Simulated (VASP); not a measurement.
# BN: relaxation of cell and atoms with r2SCAN+rVV10

The system is BN.

```xyz
2
Lattice="1.2531 0.7235 3.2984 -1.2531 0.7235 3.2984 0.0000 -1.4469 3.2984" Properties=species:S:1:pos:R:3 pbc="T T T"
B     0.0000    0.0000    9.8923
N     0.0000    0.0000    3.2925
```

| Item | Value |
| --- | --- |
| Program | VASP 6.6.1 |
| Task | relaxation of cell and atoms |
| Functional | r2SCAN |
| Dispersion | rVV10 |
| Potentials or basis | VASP PAW PBE potentials, release 64 (B, N) |
| Cutoff | 600 eV |
| k mesh | 10 × 10 × 10 |
| Occupations | fermi-dirac, width 0.02 eV |
| Spin | no spin polarisation |
| Dipole correction | no |
| Further INCAR settings | ALGO = Normal; EDIFF = 1e-06; IBRION = 2; EDIFFG = -0.005; NSW = 80; ISIF = 3 |

```yaml
Relaxed_volume: 8.77 Å³/atom
Relaxed_cell: a = 3.543 Å, b = 3.543 Å, c = 3.543 Å, α = 41.35°, β = 41.35°, γ = 41.35°
Space_group_after_relaxing_to_0.1_Å: R3m (No. 160)
Energy_gained_by_relaxing: 0.5 meV/atom
Ionic_steps: 13
Pressure_after_relaxing: 0.0 GPa
Largest_force_after_relaxing: 0.005 eV/Å
Band_gap_on_the_k_mesh: 4.63 eV (least direct gap 5.55 eV)
```

Forces in eV/Å, atoms in the order of the input:
```
B    0.000  0.000  0.005
N    0.000  0.000 -0.005
```

The path:
```tsv
step	energy change (eV)	largest force (eV/Å)	pressure (GPa)	volume (Å³)
1	0.0000	0.0056	-1.43	17.94
2	0.0009	0.0013	2.30	17.73
3	-0.0004	0.0031	-0.14	17.87
4	-0.0005	0.0015	-0.10	17.84
5	-0.0008	0.0153	-0.04	17.75
6	-0.0010	0.0429	0.09	17.56
7	-0.0011	0.0007	-0.15	17.54
8	-0.0011	0.0067	-0.12	17.54
9	-0.0011	0.0086	-0.09	17.54
10	-0.0011	0.0258	-0.01	17.55
11	-0.0011	0.0101	-0.11	17.54
12	-0.0011	0.0001	0.19	17.53
13	-0.0011	0.0046	0.04	17.54
```

Final structure:
```xyz
2
Lattice="1.2509 0.7222 3.2350 -1.2509 0.7222 3.2350 0.0000 -1.4444 3.2350" Properties=species:S:1:pos:R:3 pbc="T T T"
B     0.0000    0.0000    9.7019
N     0.0000    0.0000    3.2292
```

Levels at points of the mesh, in eV from the valence-band top:
| k point | band 2 | band 3 | band 4 | band 5 | band 6 | band 7 |
| --- | --- | --- | --- | --- | --- | --- |
| (0.00, 0.00, 0.00) | -4.10 | -1.37 | -1.37 | 5.66 | 12.38 | 12.38 |
| (0.50, 0.00, 0.00) | -9.39 | -4.27 | -0.59 | 5.94 | 10.63 | 13.85 |
| (0.50, 0.50, 0.00) | -9.22 | -4.35 | -1.34 | 4.63 | 10.50 | 15.31 |
| (0.50, 0.50, 0.50) | -6.58 | -1.40 | -1.40 | 11.27 | 12.27 | 12.27 |

Run time: 12 min on 1 thread of Intel(R) Xeon(R) 6975P-C (Granite Rapids), with other jobs on the host, peak memory 0.28 GiB.

Caveat: the PAW data sets were made with another functional, which shifts forces and pressure a little. A k mesh can miss the band edges.
